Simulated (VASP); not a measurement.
# Ge in VASP: single point with PBE

Aim: the single point of Ge with PBE.

All numbers are computed with VASP 6.6.1; they aren't measurements. Logs are shortened: lines on timing, memory, paths and dates and some standing lists are left out, and cuts for length are marked.

## 1. The cell of the first run

The cell holds a sheet with vacuum, 2 atoms: a = 4.044 Å, b = 4.044 Å, c = 25.160 Å, α = 90.00°, β = 90.00°, γ = 120.00°.

## 2. Single point, PBE

File INCAR:

```
SYSTEM = Ge
  PREC = Accurate
  ENCUT = 410
  EDIFF = 1E-6
  ISMEAR = 0
  SIGMA = 0.03
  LREAL = .False.
  LASPH = .True.
  NELM = 120
  ALGO = Normal
  ISIF = 2
  LWAVE = .False.
  LCHARG = .True.
  LDIPOL = .True.
  IDIPOL = 3
  DIPOL = 0.5 0.5 0.292
  GGA = PE
  LELF = .True.
  LVHAR = .True.
  LVACPOTAV = .True.
  NBANDS = 21
  GGA_COMPAT = .False.
  NELMDL = -8
```

File KPOINTS:

```
regular mesh
0
Gamma
  12 12 1
  0 0 0
```

File POSCAR:

```
Ge
1.0
    4.0436245754      0.0000000000      0.0000000000
   -2.0218122877      3.5018816057      0.0000000000
    0.0000000000      0.0000000000     25.1599999975
Ge
2
Direct
    0.3333333333      0.6666666667      0.2782496615
    0.6666666667      0.3333333333      0.3052161574
```

Potentials or basis: VASP PAW PBE potentials, release 64 (Ge_d).

Started as:

```console
> cat potpaw_PBE.64/Ge_d/POTCAR > POTCAR
> mpirun -np 1 vasp_std > vasp.out
```

OUTCAR:

```text
SYSTEM = Ge
   PREC = Accurate
   ENCUT = 410
   EDIFF = 1E-6
   ISMEAR = 0
   LREAL = .False.
   LASPH = .True.
   NELM = 120
   ISIF = 2
   GGA = PE
   NELMDL = -8

 ion  position               nearest neighbor table
   1  0.333  0.667  0.278-   2 2.43   2 2.43   2 2.43
   2  0.667  0.333  0.305-   1 2.43   1 2.43   1 2.43

  LATTYP: Found a hexagonal cell.
 ALAT       =     4.0436245754
 C/A-ratio  =     6.2221404407

  Lattice vectors:

 A1 = (   4.0436245754,   0.0000000000,   0.0000000000)
 A2 = (  -2.0218122877,   3.5018816057,   0.0000000000)
 A3 = (   0.0000000000,   0.0000000000,  25.1599999975)

Analysis of symmetry for initial positions (statically):
=====================================================================
 Subroutine PRICEL returns:
 Original cell was already a primitive cell.

 Routine SETGRP: Setting up the symmetry group for a
 hexagonal supercell.

 Subroutine GETGRP returns: Found 12 space group operations
 (whereof  6 operations were pure point group operations)
 out of a pool of 24 trial point group operations.

The static configuration has the point symmetry C_3v.
 The point group associated with its full space group is D_3d.

Analysis of symmetry for dynamics (positions and initial velocities):
=====================================================================
 Subroutine PRICEL returns:
 Original cell was already a primitive cell.

 Routine SETGRP: Setting up the symmetry group for a
 hexagonal supercell.

 Subroutine GETGRP returns: Found 12 space group operations
 (whereof  6 operations were pure point group operations)
 out of a pool of 24 trial point group operations.

The dynamic configuration has the point symmetry C_3v.
 The point group associated with its full space group is D_3d.

 Subroutine INISYM returns: Found 12 space group operations
 (whereof  6 operations are pure point group operations),
 and found     1 'primitive' translations

----------------------------------------------------------------------------------------

                                     Primitive cell

  volume of cell :     356.2730

  direct lattice vectors                    reciprocal lattice vectors
     4.043624575  0.000000000  0.000000000     0.247302879  0.142780384  0.000000000
    -2.021812288  3.501881606  0.000000000     0.000000000  0.285560768  0.000000000
     0.000000000  0.000000000 25.159999998     0.000000000  0.000000000  0.039745628

  length of vectors
     4.043624575  4.043624575 25.159999998     0.285560768  0.285560768  0.039745628

  position of ions in fractional coordinates (direct lattice)
     0.333333333  0.666666667  0.278249661
     0.666666667  0.333333333  0.305216157

  ion indices of the primitive-cell ions
   primitive index   ion index
                 1           1
                 2           2

----------------------------------------------------------------------------------------

 KPOINTS: regular mesh

Automatic generation of k-mesh.
 Grid dimensions read from file:
 generate k-points for:   12   12    1

 Generating k-lattice:

  Cartesian coordinates                     Fractional coordinates (reciprocal lattice)
     0.020608573  0.011898365  0.000000000     0.083333333  0.000000000  0.000000000
     0.000000000  0.023796731  0.000000000     0.000000000  0.083333333  0.000000000
     0.000000000  0.000000000  0.039745628     0.000000000  0.000000000  1.000000000

  Length of vectors
     0.023796731  0.023796731  0.039745628

  Shift w.r.t. Gamma in fractional coordinates (k-lattice)
     0.000000000  0.000000000  0.000000000

 Subroutine IBZKPT returns following result:
 ===========================================

 Found     19 irreducible k-points:

 Following reciprocal coordinates:
            Coordinates               Weight
  0.000000  0.000000  0.000000      1.000000
  0.083333 -0.000000  0.000000      6.000000
  0.166667  0.000000  0.000000      6.000000
  0.250000  0.000000  0.000000      6.000000
  0.333333 -0.000000  0.000000      6.000000
  0.416667 -0.000000  0.000000      6.000000
[... 11 lines left out ...]
  0.333333  0.250000  0.000000     12.000000
  0.333333  0.333333  0.000000      2.000000
   k-points           NKPTS =     19   k-points in BZ     NKDIM =     19   number of bands    NBANDS=     21
   number of dos      NEDOS =    301   number of ions     NIONS =      2
   total plane-waves  NPLWV = 131712
   dimension x,y,z NGX =    28 NGY =   28 NGZ =  168
   dimension x,y,z NGXF=    56 NGYF=   56 NGZF=  336
   ions per type =               2
   NGX,Y,Z   is equivalent  to a cutoff of  11.51, 11.51, 11.10 a.u.
   NGXF,Y,Z  is equivalent  to a cutoff of  23.02, 23.02, 22.20 a.u.
 SYSTEM =  Ge
   PREC   = accura    normal or accurate (medium, high low for compatibility)
   ISTART =      0    job   : 0-new  1-cont  2-samecut
   ICHARG =      2    charge: 1-file 2-atom 10-const
   ISPIN  =      1    spin polarized calculation?
   LNONCOLLINEAR =      F non collinear calculations
   LSORBIT =      F    spin-orbit coupling
   LASPH  =      T    aspherical Exc in radial PAW
   ENCUT  =  410.0 eV  30.13 Ry    5.49 a.u.   6.68  6.68 41.54*2*pi/ulx,y,z
   NELM   =    120;   NELMIN=  2; NELMDL= -8     # of ELM steps
   EDIFF  = 0.1E-05   stopping-criterion for ELM
   LREAL  =      F    real-space projection
   EDIFFG = 0.1E-04   stopping-criterion for IOM
   NSW    =      0    number of steps for IOM
   IBRION =     -1    ionic relax: 0-MD 1-quasi-New 2-CG
   NFREE  =      0    steps in history (QN), initial steepest desc. (CG)
   ISIF   =      2    stress and relaxation
   ISYM   =      2    0-nonsym 1-usesym 2-fastsym
   POTIM  = 0.5000    time-step for ionic-motion
   TEBEG  =    0.0;   TEEND  =   0.0 temperature during run
   PSTRESS=    0.0 pullay stress
   NELECT =      28.0000    total number of electrons
   NUPDOWN=      -1.0000    fix difference up-down
   EMIN   =  10.00;   EMAX   =-10.00  energy-range for DOS
   EFERMI =   0.00;   METHOD = LEGACY
   ISMEAR =     0;   SIGMA  =   0.03  broadening in eV -4-tet -1-fermi 0-gaus
   EFERMI_NEDOS =   21; number of points for ismear=-14 and -15
   IALGO  =     38    algorithm
   IMIX   =      4    mixing-type and parameters
     AMIX     =   0.40;   BMIX     =  1.00
     AMIX_MAG =   1.60;   BMIX_MAG =  1.00
  volume/ion in A,a.u.               =     178.14      1202.12
  Fermi-wavevector in a.u.,A,eV,Ry     =   0.701240  1.325151  6.690491  0.491737
  Thomas-Fermi vector in A             =   1.785612
   LORBIT       =      0    0 simple, 1 ext, 2 COOP (PROOUT), +10 PAW based schemes
   GGA     = PE    functional components
   LHFCALC =     F    Hartree Fock is set to
   AEXX    =    0.0000 exact exchange contribution
   IVDW    =     0    specifies the selected vdW correction
   LEPSILON=     F    determine dielectric tensor
   LRPA    =     F    only Hartree local field effects (RPA)
 non-spin polarized calculation
 Gauss-broadening in eV      SIGMA  =   0.03
  energy-cutoff  :      410.00
  volume of cell :      356.27
 maximum number of plane-waves:      6755
 NGX is ok and might be reduce to    28

 dipolmoment           0.000000      0.000000     -0.000002 electrons x Angstroem

 number of electron      27.9999978 magnetization

 dipolmoment           0.000000      0.000000      0.000000 electrons x Angstroem

 Free energy of the ion-electron system (eV)
  ---------------------------------------------------
  ext. energy  EPLUGINS =         0.00000000
  ---------------------------------------------------
  free energy    TOTEN  =        -8.07675190 eV

  energy without entropy =       -8.07628175  energy(sigma->0) =       -8.07651683

 E-fermi :  -3.3016     XC(G=0):  -1.8240

 val. band max:       -3.3015911551   @ k =   0.3333   0.3333   0.0000
 cond. band min:      -3.3015910764   @ k =   0.3333   0.3333   0.0000
 fundamental gap:      0.0000000787
 Fermi energy:        -3.3015911158

 k-point     1 :       0.0000    0.0000    0.0000
  band No.  band energies     occupation
      1     -27.8184      2.00000
      2     -27.8184      2.00000
      3     -27.7714      2.00000
      4     -27.7711      2.00000
      5     -27.7711      2.00000
      6     -27.7018      2.00000
[... 13 lines left out ...]
     20       1.1593      0.00000
     21       1.6262      0.00000

 k-point     2 :       0.0833   -0.0000    0.0000
  band No.  band energies     occupation
      1     -27.8224      2.00000
      2     -27.8212      2.00000
      3     -27.7810      2.00000
      4     -27.7672      2.00000
      5     -27.7589      2.00000
      6     -27.6975      2.00000
[... 13 lines left out ...]
     20       1.2380      0.00000
     21       1.6778      0.00000

 k-point     3 :       0.1667    0.0000    0.0000
  band No.  band energies     occupation
      1     -27.8302      2.00000
      2     -27.8271      2.00000
      3     -27.7900      2.00000
      4     -27.7584      2.00000
      5     -27.7461      2.00000
      6     -27.6855      2.00000
[... 13 lines left out ...]
     20       1.5758      0.00000
     21       1.8205      0.00000

 k-point     4 :       0.2500    0.0000    0.0000
  band No.  band energies     occupation
      1     -27.8364      2.00000
      2     -27.8326      2.00000
      3     -27.7994      2.00000
      4     -27.7495      2.00000
      5     -27.7366      2.00000
      6     -27.6688      2.00000
[... 13 lines left out ...]
     20       2.4067      0.00000
     21       2.5661      0.00000

 k-point     5 :       0.3333   -0.0000    0.0000
  band No.  band energies     occupation
      1     -27.8385      2.00000
      2     -27.8363      2.00000
      3     -27.8091      2.00000
      4     -27.7429      2.00000
      5     -27.7319      2.00000
      6     -27.6551      2.00000
[... 13 lines left out ...]
     20       3.1092      0.00000
     21       3.2365      0.00000

 k-point     6 :       0.4167   -0.0000    0.0000
  band No.  band energies     occupation
      1     -27.8383      2.00000
      2     -27.8367      2.00000
      3     -27.8181      2.00000
      4     -27.7395      2.00000
      5     -27.7308      2.00000
      6     -27.6548      2.00000
[... 13 lines left out ...]
     20       3.5311      0.00000
     21       3.5603      0.00000

 k-point     7 :       0.5000    0.0000    0.0000
  band No.  band energies     occupation
      1     -27.8389      2.00000
      2     -27.8342      2.00000
      3     -27.8231      2.00000
      4     -27.7385      2.00000
      5     -27.7308      2.00000
      6     -27.6561      2.00000
[... 13 lines left out ...]
     20       3.7255      0.00000
     21       3.9225      0.00000
[... 171 lines left out ...]
      1     -27.8521      2.00000
      2     -27.8312      2.00000
      3     -27.8198      2.00000
      4     -27.7388      2.00000
      5     -27.7050      2.00000
      6     -27.6607      2.00000
[... 13 lines left out ...]
     20       3.5470      0.00000
     21       3.7065      0.00000

 k-point    16 :       0.4167    0.1667    0.0000
  band No.  band energies     occupation
      1     -27.8536      2.00000
      2     -27.8290      2.00000
      3     -27.8238      2.00000
      4     -27.7356      2.00000
      5     -27.7063      2.00000
      6     -27.6594      2.00000
[... 13 lines left out ...]
     20       4.1742      0.00000
     21       4.3467      0.00000

 k-point    17 :       0.2500    0.2500    0.0000
  band No.  band energies     occupation
      1     -27.8550      2.00000
      2     -27.8312      2.00000
      3     -27.8190      2.00000
      4     -27.7390      2.00000
      5     -27.6910      2.00000
      6     -27.6680      2.00000
[... 13 lines left out ...]
     20       3.2847      0.00000
     21       3.5191      0.00000

 k-point    18 :       0.3333    0.2500    0.0000
  band No.  band energies     occupation
      1     -27.8593      2.00000
      2     -27.8285      2.00000
      3     -27.8237      2.00000
      4     -27.7338      2.00000
      5     -27.6853      2.00000
      6     -27.6662      2.00000
[... 13 lines left out ...]
     20       3.7811      0.00000
     21       4.1191      0.00000

 k-point    19 :       0.3333    0.3333    0.0000
  band No.  band energies     occupation
      1     -27.8621      2.00000
      2     -27.8263      2.00000
      3     -27.8263      2.00000
      4     -27.7316      2.00000
      5     -27.6687      2.00000
      6     -27.6687      2.00000
[... 13 lines left out ...]
     20       3.5463      0.00000
     21       3.7270      0.00000

------------------------ aborting loop because EDIFF is reached ----------------------------------------

  FORCE on cell =-STRESS in cart. coord.  units (eV):
  Direction    XX          YY          ZZ          XY          YZ          ZX
  --------------------------------------------------------------------------------------
  -------------------------------------------------------------------------------------
  Total       -0.1250029     -0.1250029     -0.1094802     -0.0000000      0.0000000      0.0000000
  in kB       -0.5621441     -0.5621441     -0.4923381     -0.0000000      0.0000000      0.0000000
  external PRESSURE =      -0.5388754 kB  Pullay stress =       0.0000000 kB

 VOLUME and BASIS-vectors are now :
 -----------------------------------------------------------------------------
  energy-cutoff  :      410.00
  volume of cell :      356.27
      direct lattice vectors                 reciprocal lattice vectors
     4.043624575  0.000000000  0.000000000     0.247302879  0.142780384  0.000000000
    -2.021812288  3.501881606  0.000000000     0.000000000  0.285560768  0.000000000
     0.000000000  0.000000000 25.159999998     0.000000000  0.000000000  0.039745628

 POSITION                                       TOTAL-FORCE (eV/Angst)
 -----------------------------------------------------------------------------------
     -0.00000      2.33459      7.00076         0.000000     -0.000000     -0.001204
      2.02181      1.16729      7.67924        -0.000000      0.000000      0.001204
 -----------------------------------------------------------------------------------
    total drift:                               -0.000000      0.000000     -0.000080

  FREE ENERGIE OF THE ION-ELECTRON SYSTEM (eV)
  ---------------------------------------------------
  free  energy   TOTEN  =        -8.0767519044 eV

  energy  without entropy=       -8.0762817464  energy(sigma->0) =       -8.07651683

 vacuum level on the upper side and lower side of the slab         1.166         1.166
```

It took 3.2 min on 1 thread of Intel Xeon (Emerald Rapids), shared host; peak memory 0.37 GiB.

What came out:

```yaml
Free_energy: -8.0768 eV
Band_gap_on_the_k_mesh: zero (filled and empty bands touch)
```
